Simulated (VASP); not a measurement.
# Ti (P6/mmm) in VASP: notebook

The runs below take Ti through single point, with PBEsol.

Everything below comes from runs of VASP 6.6.1. Logs are shortened: lines on timing, memory, paths and dates and some standing lists are left out, and cuts for length are marked.

### Step 1. The cell of the first run

The structure is hexagonal, space group P6/mmm (No. 191). The conventional cell has a = 4.402 Å, b = 4.402 Å, c = 2.869 Å, α = 90.00°, β = 90.00°, γ = 120.00°. Ti (site symmetry 6/mmm) has 14 Ti at 2.87 to 2.92 Å within 3.8 Å. Within 3.4 Å of Ti (site symmetry -6m2) lie 11 Ti at 2.54 to 2.92 Å.

This isn't the form of Ti at room conditions, which is hcp.

### Step 2. Single point, PBEsol (strain -0.025 along x and y, +0.025 along z)

File INCAR:

```
ALGO     = Fast           # electronic algorithm
EDIFF    = 1E-6           # SCF threshold, eV
ENCUT    = 520            # plane-wave cutoff, eV
GGA      = PS             # functional
ISIF     = 2              # what is computed and relaxed
ISMEAR   = 0              # smearing method
LASPH    = T              # aspherical terms in the spheres
LCHARG   = F              # write CHGCAR
LREAL    = F              # projectors in reciprocal space
LWAVE    = F              # write WAVECAR
NBANDS   = 25             # bands
NELM     = 100            # most SCF steps
PREC     = Accurate       # precision mode
SIGMA    = 0.15           # smearing width, eV
```

File KPOINTS:

```
k-points
0
Gamma
  12 12 18
```

File POSCAR:

```
Ti
1.0
    4.4024078121      0.0000000000      0.0000000000
   -2.2012039060      3.8125970031      0.0000000000
    0.0000000000      0.0000000000      2.8687634958
Ti
3
Direct
    0.0000000000      0.0000000000      0.0000000000
    0.3333333333      0.6666666667      0.5000000000
    0.6666666667      0.3333333333      0.5000000000
```

Potentials or basis: VASP PAW PBE potentials, release 64 (Ti_sv).

Run with:

```bash
$ cat potpaw_PBE.64/Ti_sv/POTCAR > POTCAR
$ mpirun -np 1 vasp_std > vasp.out
```

OUTCAR:

```text
EDIFF = 1E-6
   ENCUT = 520
   GGA = PS
   ISIF = 2
   ISMEAR = 0
   LASPH = T
   LREAL = F
   NELM = 100
   PREC = Accurate

 ion  position               nearest neighbor table
   1  0.000  0.000  0.000-   2 2.92   3 2.92   2 2.92   3 2.92   2 2.92   2 2.92   3 2.92   3 2.92
                             3 2.92   3 2.92   2 2.92   2 2.92
   2  0.333  0.667  0.500-   3 2.54   3 2.54   3 2.54   1 2.92   1 2.92   1 2.92   1 2.92   1 2.92
                             1 2.92
   3  0.667  0.333  0.500-   2 2.54   2 2.54   2 2.54   1 2.92   1 2.92   1 2.92   1 2.92   1 2.92
                             1 2.92

  LATTYP: Found a hexagonal cell.
 ALAT       =     4.4024078121
 C/A-ratio  =     0.6516351093

  Lattice vectors:

 A1 = (   4.4024078121,   0.0000000000,   0.0000000000)
 A2 = (  -2.2012039060,   3.8125970031,   0.0000000000)
 A3 = (   0.0000000000,   0.0000000000,   2.8687634958)

Analysis of symmetry for initial positions (statically):
=====================================================================
 Subroutine PRICEL returns:
 Original cell was already a primitive cell.

 Routine SETGRP: Setting up the symmetry group for a
 hexagonal supercell.

 Subroutine GETGRP returns: Found 24 space group operations
 (whereof 24 operations were pure point group operations)
 out of a pool of 24 trial point group operations.

The static configuration has the point symmetry D_6h.

Analysis of symmetry for dynamics (positions and initial velocities):
=====================================================================
 Subroutine PRICEL returns:
 Original cell was already a primitive cell.

 Routine SETGRP: Setting up the symmetry group for a
 hexagonal supercell.

 Subroutine GETGRP returns: Found 24 space group operations
 (whereof 24 operations were pure point group operations)
 out of a pool of 24 trial point group operations.

The dynamic configuration has the point symmetry D_6h.

 Subroutine INISYM returns: Found 24 space group operations
 (whereof 24 operations are pure point group operations),
 and found     1 'primitive' translations

----------------------------------------------------------------------------------------

                                     Primitive cell

  volume of cell :      48.1511

  direct lattice vectors                    reciprocal lattice vectors
     4.402407812  0.000000000  0.000000000     0.227148425  0.131144204  0.000000000
    -2.201203906  3.812597003  0.000000000     0.000000000  0.262288408  0.000000000
     0.000000000  0.000000000  2.868763496     0.000000000  0.000000000  0.348582238

  length of vectors
     4.402407812  4.402407812  2.868763496     0.262288408  0.262288408  0.348582238

  position of ions in fractional coordinates (direct lattice)
     0.000000000  0.000000000  0.000000000
     0.333333333  0.666666667  0.500000000
     0.666666667  0.333333333  0.500000000

  ion indices of the primitive-cell ions
   primitive index   ion index
                 1           1
                 2           2
                 3           3

----------------------------------------------------------------------------------------

 KPOINTS: k-points

Automatic generation of k-mesh.
 Grid dimensions read from file:
 generate k-points for:   12   12   18

 Generating k-lattice:

  Cartesian coordinates                     Fractional coordinates (reciprocal lattice)
     0.018929035  0.010928684  0.000000000     0.083333333 -0.000000000  0.000000000
     0.000000000  0.021857367  0.000000000     0.000000000  0.083333333  0.000000000
     0.000000000  0.000000000  0.019365680     0.000000000  0.000000000  0.055555556

  Length of vectors
     0.021857367  0.021857367  0.019365680

  Shift w.r.t. Gamma in fractional coordinates (k-lattice)
     0.000000000  0.000000000  0.000000000

 Subroutine IBZKPT returns following result:
 ===========================================

 Found    190 irreducible k-points:

 Following reciprocal coordinates:
            Coordinates               Weight
  0.000000  0.000000  0.000000      1.000000
  0.083333 -0.000000  0.000000      6.000000
  0.166667  0.000000  0.000000      6.000000
  0.250000  0.000000  0.000000      6.000000
  0.333333  0.000000  0.000000      6.000000
  0.416667  0.000000  0.000000      6.000000
[... 16 lines left out ...]
  0.250000  0.000000  0.055556     12.000000
  0.333333  0.000000  0.055556     12.000000
 [... further k-points ...]
   k-points           NKPTS =    190   k-points in BZ     NKDIM =    190   number of bands    NBANDS=     25
   number of dos      NEDOS =    301   number of ions     NIONS =      3
   total plane-waves  NPLWV =  31104
   dimension x,y,z NGX =    36 NGY =   36 NGZ =   24
   dimension x,y,z NGXF=    72 NGYF=   72 NGZF=   48
   ions per type =               3
   NGX,Y,Z   is equivalent  to a cutoff of  13.59, 13.59, 13.91 a.u.
   NGXF,Y,Z  is equivalent  to a cutoff of  27.19, 27.19, 27.82 a.u.
 SYSTEM =  unknown system
   PREC   = accura    normal or accurate (medium, high low for compatibility)
   ISTART =      0    job   : 0-new  1-cont  2-samecut
   ICHARG =      2    charge: 1-file 2-atom 10-const
   ISPIN  =      1    spin polarized calculation?
   LNONCOLLINEAR =      F non collinear calculations
   LSORBIT =      F    spin-orbit coupling
   LASPH  =      T    aspherical Exc in radial PAW
   ENCUT  =  520.0 eV  38.22 Ry    6.18 a.u.   8.19  8.19  5.33*2*pi/ulx,y,z
   NELM   =    100;   NELMIN=  2; NELMDL= -5     # of ELM steps
   EDIFF  = 0.1E-05   stopping-criterion for ELM
   LREAL  =      F    real-space projection
   EDIFFG = 0.1E-04   stopping-criterion for IOM
   NSW    =      0    number of steps for IOM
   IBRION =     -1    ionic relax: 0-MD 1-quasi-New 2-CG
   NFREE  =      0    steps in history (QN), initial steepest desc. (CG)
   ISIF   =      2    stress and relaxation
   ISYM   =      2    0-nonsym 1-usesym 2-fastsym
   POTIM  = 0.5000    time-step for ionic-motion
   TEBEG  =    0.0;   TEEND  =   0.0 temperature during run
   PSTRESS=    0.0 pullay stress
   NELECT =      36.0000    total number of electrons
   NUPDOWN=      -1.0000    fix difference up-down
   EMIN   =  10.00;   EMAX   =-10.00  energy-range for DOS
   EFERMI =   0.00;   METHOD = LEGACY
   ISMEAR =     0;   SIGMA  =   0.15  broadening in eV -4-tet -1-fermi 0-gaus
   EFERMI_NEDOS =   21; number of points for ismear=-14 and -15
   IALGO  =     68    algorithm
   IMIX   =      4    mixing-type and parameters
     AMIX     =   0.40;   BMIX     =  1.00
     AMIX_MAG =   1.60;   BMIX_MAG =  1.00
  volume/ion in A,a.u.               =      16.05       108.31
  Fermi-wavevector in a.u.,A,eV,Ry     =   1.485846  2.807841 30.038089  2.207737
  Thomas-Fermi vector in A             =   2.599206
   LORBIT       =      0    0 simple, 1 ext, 2 COOP (PROOUT), +10 PAW based schemes
   GGA     = PS    functional components
   LHFCALC =     F    Hartree Fock is set to
   AEXX    =    0.0000 exact exchange contribution
   IVDW    =     0    specifies the selected vdW correction
   LEPSILON=     F    determine dielectric tensor
   LRPA    =     F    only Hartree local field effects (RPA)
 non-spin polarized calculation
 RMM-DIIS sequential band-by-band and
 Gauss-broadening in eV      SIGMA  =   0.15
  energy-cutoff  :      520.00
  volume of cell :       48.15
 maximum number of plane-waves:      1330
 NGX is ok and might be reduce to    36

 number of electron      36.0000001 magnetization

 Free energy of the ion-electron system (eV)
  ---------------------------------------------------
  ext. energy  EPLUGINS =         0.00000000
  ---------------------------------------------------
  free energy    TOTEN  =       -25.01721084 eV

  energy without entropy =      -24.98707194  energy(sigma->0) =      -25.00214139

 E-fermi :   8.9867     XC(G=0): -12.0128

 val. band max:        8.9863592467   @ k =   0.1667   0.0000   0.0000
 cond. band min:       8.9886860745   @ k =   0.4167   0.0000   0.0000
 fundamental gap:      0.0023268279
 Fermi energy:         8.9866918470

 k-point     1 :       0.0000    0.0000    0.0000
  band No.  band energies     occupation
      1     -47.6046      2.00000
      2     -47.3193      2.00000
      3     -47.0733      2.00000
      4     -24.0451      2.00000
      5     -24.0451      2.00000
      6     -23.9941      2.00000
[... 17 lines left out ...]
     24      10.6413      0.00000
     25      10.6822      0.00000

 k-point     2 :       0.0833   -0.0000    0.0000
  band No.  band energies     occupation
      1     -47.6028      2.00000
      2     -47.3171      2.00000
      3     -47.0775      2.00000
      4     -24.0968      2.00000
      5     -24.0885      2.00000
      6     -23.9422      2.00000
[... 17 lines left out ...]
     24      10.4618      0.00000
     25      10.9534      0.00000

 k-point     3 :       0.1667    0.0000    0.0000
  band No.  band energies     occupation
      1     -47.5978      2.00000
      2     -47.3104      2.00000
      3     -47.0898      2.00000
      4     -24.1625      2.00000
      5     -24.1230      2.00000
      6     -23.8761      2.00000
[... 17 lines left out ...]
     24      10.6747      0.00000
     25      11.2698      0.00000

 k-point     4 :       0.2500    0.0000    0.0000
  band No.  band energies     occupation
      1     -47.5913      2.00000
      2     -47.2988      2.00000
      3     -47.1088      2.00000
      4     -24.2199      2.00000
      5     -24.1255      2.00000
      6     -23.8182      2.00000
[... 17 lines left out ...]
     24      10.9701      0.00000
     25      11.6411      0.00000
[... 477 lines left out ...]
 k-point    22 :       0.1667    0.0000    0.0556
  band No.  band energies     occupation
      1     -47.5958      2.00000
      2     -47.3094      2.00000
      3     -47.0884      2.00000
      4     -24.1583      2.00000
      5     -24.1196      2.00000
      6     -23.8759      2.00000
[... 17 lines left out ...]
     24      10.6630      0.00000
     25      11.3557      0.00000

 k-point    23 :       0.2500    0.0000    0.0556
  band No.  band energies     occupation
      1     -47.5895      2.00000
      2     -47.2977      2.00000
      3     -47.1074      2.00000
      4     -24.2150      2.00000
      5     -24.1226      2.00000
      6     -23.8191      2.00000
[... 17 lines left out ...]
     24      10.9485      0.00000
     25      11.7418      0.00000

 k-point    24 :       0.3333    0.0000    0.0556
  band No.  band energies     occupation
      1     -47.5834      2.00000
      2     -47.2816      2.00000
      3     -47.1304      2.00000
      4     -24.2587      2.00000
      5     -24.0939      2.00000
      6     -23.7756      2.00000
[... 17 lines left out ...]
     24      11.2916      0.00000
     25      11.6080      0.00000

 [... further k-points ...]

------------------------ aborting loop because EDIFF is reached ----------------------------------------

  FORCE on cell =-STRESS in cart. coord.  units (eV):
  Direction    XX          YY          ZZ          XY          YZ          ZX
  --------------------------------------------------------------------------------------
  -------------------------------------------------------------------------------------
  Total        1.7513865      1.7513865     -1.0604050      0.0000000     -0.0000000      0.0000000
  in kB       58.2755884     58.2755884    -35.2838875      0.0000000     -0.0000000      0.0000000
  external PRESSURE =      27.0890965 kB  Pullay stress =       0.0000000 kB

 VOLUME and BASIS-vectors are now :
 -----------------------------------------------------------------------------
  energy-cutoff  :      520.00
  volume of cell :       48.15
      direct lattice vectors                 reciprocal lattice vectors
     4.402407812  0.000000000  0.000000000     0.227148425  0.131144204  0.000000000
    -2.201203906  3.812597003  0.000000000     0.000000000  0.262288408  0.000000000
     0.000000000  0.000000000  2.868763496     0.000000000  0.000000000  0.348582238

 POSITION                                       TOTAL-FORCE (eV/Angst)
 -----------------------------------------------------------------------------------
      0.00000      0.00000      0.00000        -0.000000      0.000000      0.000000
     -0.00000      2.54173      1.43438        -0.000000      0.000000      0.000000
      2.20120      1.27087      1.43438         0.000000     -0.000000      0.000000
 -----------------------------------------------------------------------------------
    total drift:                                0.000000      0.000000     -0.000000

  FREE ENERGIE OF THE ION-ELECTRON SYSTEM (eV)
  ---------------------------------------------------
  free  energy   TOTEN  =       -25.0172108439 eV

  energy  without entropy=      -24.9870719422  energy(sigma->0) =      -25.00214139
```

Wall time 10 min (1 thread of Intel Xeon Platinum 8488C (Sapphire Rapids), shared host); peak memory 0.3 GiB.

Results:

* Free energy: -25.0172 eV
* Pressure: 2.7 GPa
* Band gap on the k mesh: zero (bands 18 and 19 overlap by 0.54 eV)

Levels at points of the mesh, in eV from the Fermi level:
| k point | band 16 | band 17 | band 18 | band 19 | band 20 | band 21 |
| --- | --- | --- | --- | --- | --- | --- |
| (0.00, 0.00, 0.00) | -0.67 | -0.56 | -0.56 | 0.25 | 0.99 | 1.39 |
| (0.50, 0.00, 0.00) | -0.51 | -0.36 | -0.32 | 0.12 | 0.62 | 0.80 |
| (0.00, 0.00, 0.50) | -2.00 | -1.80 | -1.80 | 1.27 | 1.27 | 1.28 |
| (0.50, 0.00, 0.50) | -1.32 | -0.95 | -0.76 | 0.36 | 0.75 | 0.98 |

Caveat: the cell differs from its parent crystal (strain -0.025 along x and y, +0.025 along z); the stress differs along the axes, from -4 to 6 GPa; the PAW data sets were made with another functional, which shifts forces and pressure a little.

### Step 3. Single point, PBEsol (strain -0.025 along x and y, +0.050 along z)

File INCAR:

```
SYSTEM = Ti
  ALGO = Fast
  EDIFF = 1E-6
  ENCUT = 520
  GGA = PS
  ISIF = 2
  ISMEAR = 0
  LASPH = .True.
  LCHARG = .False.
  LREAL = .False.
  LWAVE = .False.
  NBANDS = 25
  NELM = 100
  PREC = Accurate
  SIGMA = 0.15
```

File KPOINTS:

```
k-points
0
Gamma
  12 12 18
  0 0 0
```

Edit POSCAR of step 2 so:

```diff
@@ -4,3 +4,3 @@
    -2.2012039060      3.8125970031      0.0000000000
-    0.0000000000      0.0000000000      2.8687634958
+    0.0000000000      0.0000000000      2.9387333371
 Ti
```

Potentials or basis: VASP PAW PBE potentials, release 64 (Ti_sv).

Run with:

```bash
$ cat potpaw_PBE.64/Ti_sv/POTCAR > POTCAR
$ mpirun -np 1 vasp_std > vasp.out
```

It took 11 min on 1 thread of Intel Xeon Platinum 8488C (Sapphire Rapids), shared host; peak memory 0.3 GiB.

It converged, with:

```
Free energy            : -24.9718 eV
Pressure               : -0.2 GPa
Band gap on the k mesh : zero (bands 18 and 19 overlap by 0.57 eV)
```

Stress tensor (GPa, compression positive):
```
 4.13  0.00  0.00
 0.00  4.13  0.00
 0.00  0.00 -9.00
```

Levels at points of the mesh, in eV from the Fermi level:
```
           k point  band 15  band 16  band 17  band 18  band 19  band 20  band 21  band 22
(0.00, 0.00, 0.00)    -0.64    -0.64    -0.53    -0.53     0.37     1.09     1.38     1.42
(0.50, 0.00, 0.00)    -2.74    -0.50    -0.28    -0.27     0.18     0.43     0.88     1.51
(0.00, 0.00, 0.50)    -2.24    -2.13    -1.75    -1.75     1.20     1.20     1.34     1.34
(0.50, 0.00, 0.50)    -1.73    -1.28    -1.03    -0.79     0.38     0.69     0.86     1.03
```

Caveat: the cell differs from its parent crystal (strain -0.025 along x and y, +0.050 along z); the stress differs along the axes, from -9 to 4 GPa; the PAW data sets were made with another functional, which shifts forces and pressure a little.

(Continued in part 2 of 2.)
